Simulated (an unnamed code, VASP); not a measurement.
## One calculation of Ti2O, two programs

```
Ti O
1.0
     2.73131    0.00000    0.00000
    -1.36565    2.36538    0.00000
     0.00000    0.00000    4.69319
Ti O
2 1
Direct
  0.66667 0.33333 0.27076
  0.33333 0.66667 0.72924
  0.00000 0.00000 0.00000
```

Change from the starting cell: strain -0.080 along x and y, -0.040 along z, atoms carried along.

Alike in both runs: task single point; functional r2SCAN; k mesh 18 × 18 × 10; occupations gaussian, width 0.15 eV; no spin polarisation; Hubbard terms Ti d U = 4.0 eV.

|  | VASP | unnamed code |
| --- | --- | --- |
| version | VASP 6.6.1 | unnamed code |
| potentials or method | VASP PAW PBE potentials, release 64 (Ti_sv, O) | scalar-relativistic, plane waves, PAW |
| plane-wave cutoff (eV) | 660 | 500 |
| valence electrons in the cell | 30 | 30 |

The unnamed code gave:

```
gap on the k mesh at the Fermi level (eV)                     : none
pressure (GPa)                                                : 59.1
traceless stress, the component that is largest in VASP (GPa) : -9.40
rms of the force components (eV/Å)                            : 0.415
```

Task: Estimate VASP's values.

Result: gap on the k mesh at the Fermi level (eV): none; pressure (GPa): 70.3; traceless stress, the component that is largest in VASP (GPa): -10.18; rms of the force components (eV/Å): 0.490.

VASP's potentials were made for PBE, not for r2SCAN. The programs project onto different local orbitals, so the same U acts differently, and such runs can settle in different states. Atom by atom the forces differ by 0.075 eV/Å (rms over components). A gap of «none» marks a metal or a gap that the smearing closes. The pressures are high and differ by over a tenth, so treat them with care. The unnamed code's warnings: filled band counts differ across k points.

Noted on VASP's run: the cell as given lies far from equilibrium.

Run times:

|  | VASP | unnamed code |
| --- | --- | --- |
| wall time | not given | 9.5 s |
| run on | 1 core | 2 threads |
| processor | virtual AMD Turin | Intel Xeon 6975P-C (Granite Rapids) |
| launch command | `mpirun -np 1 vasp_std > vasp.out` | `dft run input.yaml --threads 2 --pin off --max-ram 5120MiB --backend cpu --events-out ev --progress --plain --runs-dir out` |

Each run was timed once on a shared host, so it is rough. A time includes anything else that the run computed. The unnamed code was a development build. These times show the scale of the cost.
